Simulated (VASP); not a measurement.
# LaRe3 (Pm-3m) in VASP: single point with r2SCAN

Aim: the single point of LaRe3 with r2SCAN.

Everything below comes from runs of VASP 6.6.1. Logs are shortened: lines on timing, memory, paths and dates and some standing lists are left out, and cuts for length are marked.

## (1) The cell of the first run

It takes space group Pm-3m (No. 221, cubic). Conventional cell: a = 4.143 Å, b = 4.143 Å, c = 4.143 Å, α = 90.00°, β = 90.00°, γ = 90.00°. Within 3.9 Å of La (site symmetry m-3m) lie 12 Re at 2.93 Å. Within 3.9 Å of Re (site symmetry 4/mmm) lie 4 La at 2.93 Å and 8 Re at 2.93 Å.

## (2) Single point, r2SCAN

Input file POSCAR:

```
LaRe3
1.0
    4.1434790000      0.0000000000      0.0000000000
    0.0000000000      4.1434790000      0.0000000000
    0.0000000000      0.0000000000      4.1434790000
La Re
1 3
Direct
    0.0000000000      0.0000000000      0.0000000000
    0.0000000000      0.5000000000      0.5000000000
    0.5000000000      0.0000000000      0.5000000000
    0.5000000000      0.5000000000      0.0000000000
```

Input file INCAR.step1:

```
  PREC = Accurate
  ENCUT = 660
  ISMEAR = -1
  SIGMA = 0.1
  LREAL = F
  LASPH = T
  NELM = 200
  NBANDS = 24
  GGA = PE
  ALGO = Normal
  EDIFF = 1E-5
  LWAVE = T
  LCHARG = F
  GGA_COMPAT = F
  LMAXMIX = 6
```

Input file INCAR.step2:

```
  PREC = Accurate
  ENCUT = 660
  EDIFF = 1E-6
  ISMEAR = -1
  SIGMA = 0.1
  LREAL = F
  LASPH = T
  NELM = 200
  ALGO = Normal
  ISIF = 2
  LWAVE = F
  LCHARG = T
  METAGGA = R2SCAN
  LMIXTAU = T
  LELF = T
  LVHAR = T
  NBANDS = 24
  ISTART = 1
  GGA_COMPAT = F
  LMAXMIX = 6
```

Input file KPOINTS:

```
regular mesh
0
Gamma
  8 8 8
```

Potentials or basis: VASP PAW PBE potentials, release 64 (La, Re).

Command:

```sh
$ cat potpaw_PBE.64/La/POTCAR potpaw_PBE.64/Re/POTCAR > POTCAR
$ cp INCAR.step1 INCAR
$ mpirun -np 1 vasp_std > vasp.out
$ cp INCAR.step2 INCAR
$ mpirun -np 1 vasp_std > vasp.out
```

OUTCAR:

```text
PREC = Accurate
   ENCUT = 660
   EDIFF = 1E-6
   ISMEAR = -1
   LREAL = F
   LASPH = T
   NELM = 200
   ISIF = 2
   METAGGA = R2SCAN
   ISTART = 1

 ion  position               nearest neighbor table
   1  0.000  0.000  0.000-   2 2.93   3 2.93   4 2.93   2 2.93   3 2.93   2 2.93   4 2.93   2 2.93
                             3 2.93   4 2.93   3 2.93   4 2.93
   2  0.000  0.500  0.500-   1 2.93   3 2.93   4 2.93   1 2.93   4 2.93   1 2.93   3 2.93   1 2.93
                             3 2.93   4 2.93   4 2.93   3 2.93
   3  0.500  0.000  0.500-   1 2.93   2 2.93   4 2.93   1 2.93   4 2.93   2 2.93   4 2.93   4 2.93
                             1 2.93   2 2.93   1 2.93   2 2.93
   4  0.500  0.500  0.000-   1 2.93   2 2.93   3 2.93   2 2.93   3 2.93   1 2.93   3 2.93   3 2.93
                             1 2.93   2 2.93   2 2.93   1 2.93

  LATTYP: Found a simple cubic cell.
 ALAT       =     4.1434790000

  Lattice vectors:

 A1 = (   4.1434790000,   0.0000000000,   0.0000000000)
 A2 = (   0.0000000000,   4.1434790000,   0.0000000000)
 A3 = (   0.0000000000,   0.0000000000,   4.1434790000)

Analysis of symmetry for initial positions (statically):
=====================================================================
 Subroutine PRICEL returns:
 Original cell was already a primitive cell.

 Routine SETGRP: Setting up the symmetry group for a
 simple cubic supercell.

 Subroutine GETGRP returns: Found 48 space group operations
 (whereof 48 operations were pure point group operations)
 out of a pool of 48 trial point group operations.

The static configuration has the point symmetry O_h .

Analysis of symmetry for dynamics (positions and initial velocities):
=====================================================================
 Subroutine PRICEL returns:
 Original cell was already a primitive cell.

 Routine SETGRP: Setting up the symmetry group for a
 simple cubic supercell.

 Subroutine GETGRP returns: Found 48 space group operations
 (whereof 48 operations were pure point group operations)
 out of a pool of 48 trial point group operations.

The dynamic configuration has the point symmetry O_h .

 Subroutine INISYM returns: Found 48 space group operations
 (whereof 48 operations are pure point group operations),
 and found     1 'primitive' translations

----------------------------------------------------------------------------------------

                                     Primitive cell

  volume of cell :      71.1370

  direct lattice vectors                    reciprocal lattice vectors
     4.143479000  0.000000000  0.000000000     0.241343084  0.000000000  0.000000000
     0.000000000  4.143479000  0.000000000     0.000000000  0.241343084  0.000000000
     0.000000000  0.000000000  4.143479000     0.000000000  0.000000000  0.241343084

  length of vectors
     4.143479000  4.143479000  4.143479000     0.241343084  0.241343084  0.241343084

  position of ions in fractional coordinates (direct lattice)
     0.000000000  0.000000000  0.000000000
     0.000000000  0.500000000  0.500000000
     0.500000000  0.000000000  0.500000000
     0.500000000  0.500000000  0.000000000

  ion indices of the primitive-cell ions
   primitive index   ion index
                 1           1
                 2           2
                 3           3
                 4           4

----------------------------------------------------------------------------------------

 KPOINTS: regular mesh

Automatic generation of k-mesh.
 Grid dimensions read from file:
 generate k-points for:    8    8    8

 Generating k-lattice:

  Cartesian coordinates                     Fractional coordinates (reciprocal lattice)
     0.030167885  0.000000000  0.000000000     0.125000000  0.000000000  0.000000000
     0.000000000  0.030167885  0.000000000     0.000000000  0.125000000  0.000000000
     0.000000000  0.000000000  0.030167885     0.000000000  0.000000000  0.125000000

  Length of vectors
     0.030167885  0.030167885  0.030167885

  Shift w.r.t. Gamma in fractional coordinates (k-lattice)
     0.000000000  0.000000000  0.000000000

 Subroutine IBZKPT returns following result:
 ===========================================

 Found     35 irreducible k-points:

 Following reciprocal coordinates:
            Coordinates               Weight
  0.000000  0.000000  0.000000      1.000000
  0.125000  0.000000  0.000000      6.000000
  0.250000  0.000000  0.000000      6.000000
  0.375000  0.000000  0.000000      6.000000
  0.500000  0.000000  0.000000      3.000000
  0.125000  0.125000  0.000000     12.000000
[... 16 lines left out ...]
  0.375000  0.375000  0.125000     24.000000
  0.500000  0.375000  0.125000     24.000000
 [... further k-points ...]
   k-points           NKPTS =     35   k-points in BZ     NKDIM =     35   number of bands    NBANDS=     24
   number of dos      NEDOS =    301   number of ions     NIONS =      4
   total plane-waves  NPLWV =  46656
   dimension x,y,z NGX =    36 NGY =   36 NGZ =   36
   dimension x,y,z NGXF=    72 NGYF=   72 NGZF=   72
   ions per type =               1   3
   NGX,Y,Z   is equivalent  to a cutoff of  14.44, 14.44, 14.44 a.u.
   NGXF,Y,Z  is equivalent  to a cutoff of  28.89, 28.89, 28.89 a.u.
 SYSTEM =  unknown system
   PREC   = accura    normal or accurate (medium, high low for compatibility)
   ISTART =      1    job   : 0-new  1-cont  2-samecut
   ICHARG =      0    charge: 1-file 2-atom 10-const
   ISPIN  =      1    spin polarized calculation?
   LNONCOLLINEAR =      F non collinear calculations
   LSORBIT =      F    spin-orbit coupling
   LASPH  =      T    aspherical Exc in radial PAW
   ENCUT  =  660.0 eV  48.51 Ry    6.96 a.u.   8.68  8.68  8.68*2*pi/ulx,y,z
   NELM   =    200;   NELMIN=  2; NELMDL=  0     # of ELM steps
   EDIFF  = 0.1E-05   stopping-criterion for ELM
   LREAL  =      F    real-space projection
   EDIFFG = 0.1E-04   stopping-criterion for IOM
   NSW    =      0    number of steps for IOM
   IBRION =     -1    ionic relax: 0-MD 1-quasi-New 2-CG
   NFREE  =      0    steps in history (QN), initial steepest desc. (CG)
   ISIF   =      2    stress and relaxation
   ISYM   =      2    0-nonsym 1-usesym 2-fastsym
   POTIM  = 0.5000    time-step for ionic-motion
   TEBEG  =    0.0;   TEEND  =   0.0 temperature during run
   PSTRESS=    0.0 pullay stress
   NELECT =      32.0000    total number of electrons
   NUPDOWN=      -1.0000    fix difference up-down
   EMIN   =  10.00;   EMAX   =-10.00  energy-range for DOS
   EFERMI =   0.00;   METHOD = LEGACY
   ISMEAR =    -1;   SIGMA  =   0.10  broadening in eV -4-tet -1-fermi 0-gaus
   EFERMI_NEDOS =   21; number of points for ismear=-14 and -15
   IALGO  =     38    algorithm
   IMIX   =      4    mixing-type and parameters
     AMIX     =   0.40;   BMIX     =  1.00
     AMIX_MAG =   1.60;   BMIX_MAG =  1.00
  volume/ion in A,a.u.               =      17.78       120.01
  Fermi-wavevector in a.u.,A,eV,Ry     =   1.254372  2.370419 21.408075  1.573449
  Thomas-Fermi vector in A             =   2.388180
   LORBIT       =      0    0 simple, 1 ext, 2 COOP (PROOUT), +10 PAW based schemes
   METAGGA = R2SCAN    functional components
   LHFCALC =     F    Hartree Fock is set to
   AEXX    =    0.0000 exact exchange contribution
   IVDW    =     0    specifies the selected vdW correction
   LEPSILON=     F    determine dielectric tensor
   LRPA    =     F    only Hartree local field effects (RPA)
 non-spin polarized calculation
  energy-cutoff  :      660.00
  volume of cell :       71.14
 maximum number of plane-waves:      2800
 NGX is ok and might be reduce to    36

 number of electron      32.0000000 magnetization

 Free energy of the ion-electron system (eV)
  ---------------------------------------------------
  ext. energy  EPLUGINS =         0.00000000
  ---------------------------------------------------
  free energy    TOTEN  =      -182.12987723 eV

  energy without entropy =     -181.87817586  energy(sigma->0) =     -182.00402655

 E-fermi :   8.4820     XC(G=0): -13.8019

 val. band max:        8.4813116342   @ k =   0.5000   0.2500   0.2500
 cond. band min:       8.4838221629   @ k =   0.3750   0.1250   0.0000
 fundamental gap:      0.0025105287
 Fermi energy:         8.4819855078

 k-point     1 :       0.0000    0.0000    0.0000
  band No.  band energies     occupation
      1     -23.0880      2.00000
      2      -6.6536      2.00000
      3      -6.6536      2.00000
      4      -6.6536      2.00000
      5       0.7437      2.00000
      6       3.0845      2.00000
[... 16 lines left out ...]
     23      12.3357      0.00000
     24      13.1550      0.00000

 k-point     2 :       0.1250    0.0000    0.0000
  band No.  band energies     occupation
      1     -23.0779      2.00000
      2      -6.8037      2.00000
      3      -6.6779      2.00000
      4      -6.6779      2.00000
      5       1.0052      2.00000
      6       3.2721      2.00000
[... 16 lines left out ...]
     23      12.9019      0.00000
     24      13.2847      0.00000

 k-point     3 :       0.2500    0.0000    0.0000
  band No.  band energies     occupation
      1     -23.0533      2.00000
      2      -7.1369      2.00000
      3      -6.7354      2.00000
      4      -6.7354      2.00000
      5       1.6951      2.00000
      6       3.8027      2.00000
[... 16 lines left out ...]
     23      12.7642      0.00000
     24      13.4479      0.00000
[... 514 lines left out ...]
 k-point    23 :       0.3750    0.3750    0.1250
  band No.  band energies     occupation
      1     -22.9986      2.00000
      2      -7.2776      2.00000
      3      -7.1640      2.00000
      4      -6.9125      2.00000
      5       3.5462      2.00000
      6       4.4678      2.00000
[... 16 lines left out ...]
     23      13.2214      0.00000
     24      13.5228      0.00000

 k-point    24 :       0.5000    0.3750    0.1250
  band No.  band energies     occupation
      1     -22.9943      2.00000
      2      -7.2791      2.00000
      3      -7.1899      2.00000
      4      -6.9262      2.00000
      5       3.7472      2.00000
      6       4.5216      2.00000
[... 16 lines left out ...]
     23      13.3065      0.00000
     24      13.7146      0.00000

 [... further k-points ...]
[... 5 lines left out ...]
  --------------------------------------------------------------------------------------
  -------------------------------------------------------------------------------------
  Total        2.1822710      2.1822710      2.1822710      0.0000000     -0.0000000      0.0000000
  in kB       49.1500350     49.1500350     49.1500350      0.0000000     -0.0000000      0.0000000
  external PRESSURE =      49.1500350 kB  Pullay stress =       0.0000000 kB

 VOLUME and BASIS-vectors are now :
 -----------------------------------------------------------------------------
  energy-cutoff  :      660.00
  volume of cell :       71.14
      direct lattice vectors                 reciprocal lattice vectors
     4.143479000  0.000000000  0.000000000     0.241343084  0.000000000  0.000000000
     0.000000000  4.143479000  0.000000000     0.000000000  0.241343084  0.000000000
     0.000000000  0.000000000  4.143479000     0.000000000  0.000000000  0.241343084

 POSITION                                       TOTAL-FORCE (eV/Angst)
 -----------------------------------------------------------------------------------
      0.00000      0.00000      0.00000         0.000000      0.000000      0.000000
      0.00000      2.07174      2.07174         0.000000      0.000000      0.000000
      2.07174      0.00000      2.07174         0.000000      0.000000      0.000000
      2.07174      2.07174      0.00000         0.000000      0.000000      0.000000
 -----------------------------------------------------------------------------------
    total drift:                                0.000000      0.000000      0.000000

  FREE ENERGIE OF THE ION-ELECTRON SYSTEM (eV)
  ---------------------------------------------------
  free  energy   TOTEN  =      -182.1298772322 eV

  energy  without entropy=     -181.8781758623  energy(sigma->0) =     -182.00402655
```

Wall time 7 min (1 thread of Intel Xeon (Emerald Rapids), shared host); peak memory 0.29 GiB.

Results:

* Free energy: -182.1299 eV
* Pressure: 4.9 GPa
* Band gap on the k mesh: zero (bands 16 and 17 overlap by 1.97 eV)

Caveat: the cell stands under pressure; the PAW data sets were made with another functional, which shifts forces and pressure a little; spin-orbit coupling is left out, which moves the levels of the heavy elements.
